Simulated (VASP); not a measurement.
Set up this calculation in VASP 6.6.1, as the native input.

```
Task                   : single point
Functional             : r2SCAN
Potentials or basis    : VASP PAW PBE potentials, release 64 (Zr_sv, O)
Cutoff                 : 660 eV
k mesh                 : 8 × 8 × 6
Occupations            : gaussian, width 0.01 eV
Spin                   : no spin polarisation
Dipole correction      : no
Further INCAR settings : ALGO = Normal; EDIFF = 1e-06; NBANDS = 33
```

Crystal: ZrO2.

```
CELL_PARAMETERS angstrom
3.56502 0.00000 0.00000
0.00000 3.56502 0.00000
0.00000 0.00000 5.17489
ATOMIC_POSITIONS crystal
Zr 0.00000 0.00000 0.00000
Zr 0.50000 0.50000 0.50000
O 0.00000 0.50000 0.29718
O 0.00000 0.50000 0.79718
O 0.50000 0.00000 0.70282
O 0.50000 0.00000 0.20282
```

This cell differs from its parent crystal: strain -1.0%.

These files were run (other wordings do the same):

POSCAR

```
ZrO2
1.0
    3.5650182537      0.0000000000      0.0000000000
    0.0000000000      3.5650182537      0.0000000000
    0.0000000000      0.0000000000      5.1748882163
Zr O
2 4
Direct
    0.0000000000      0.0000000000      0.0000000000
    0.5000000000      0.5000000000      0.5000000000
    0.0000000000      0.5000000000      0.2971775721
    0.0000000000      0.5000000000      0.7971775721
    0.5000000000      0.0000000000      0.7028224279
    0.5000000000      0.0000000000      0.2028224279
```

INCAR.step1

```
SYSTEM = ZrO2
  PREC = Accurate
  ENCUT = 660
  ISMEAR = 0
  SIGMA = 0.01
  LREAL = .FALSE.
  LASPH = .TRUE.
  NELM = 120
  NBANDS = 33
  GGA = PE
  ALGO = Normal
  EDIFF = 1E-5
  LWAVE = .TRUE.
  LCHARG = .FALSE.
  GGA_COMPAT = .FALSE.
```

INCAR.step2

```
SYSTEM = ZrO2
  PREC = Accurate
  ENCUT = 660
  EDIFF = 1E-6
  ISMEAR = 0
  SIGMA = 0.01
  LREAL = .FALSE.
  LASPH = .TRUE.
  NELM = 120
  ALGO = Normal
  ISIF = 2
  LWAVE = .FALSE.
  LCHARG = .FALSE.
  METAGGA = R2SCAN
  LMIXTAU = .TRUE.
  NBANDS = 33
  ISTART = 1
  GGA_COMPAT = .FALSE.
```

KPOINTS

```
Automatic mesh
0
G
  8 8 6
  0 0 0
```

Potentials or basis: VASP PAW PBE potentials, release 64 (Zr_sv, O).

Launch:

```bash
$ cat potpaw_PBE.64/Zr_sv/POTCAR potpaw_PBE.64/O/POTCAR > POTCAR
$ cp INCAR.step1 INCAR
$ mpirun -np 1 vasp_std > vasp.out
$ cp INCAR.step2 INCAR
$ mpirun -np 1 vasp_std > vasp.out
```

Results of the run:

The pressure is 6.5 GPa. The largest force is 0.026 eV/Å. The band gap on the k mesh is 4.66 eV (least direct gap 4.75 eV).

Caveat: the cell differs from its parent crystal (strain -1.0%); the cell stands under pressure; the PAW data sets were made with another functional, which shifts forces and pressure a little.

Wall time 13 min on 1 thread of Oxide Virtual Turin-like Processor (shared host), peak memory 0.27 GiB.
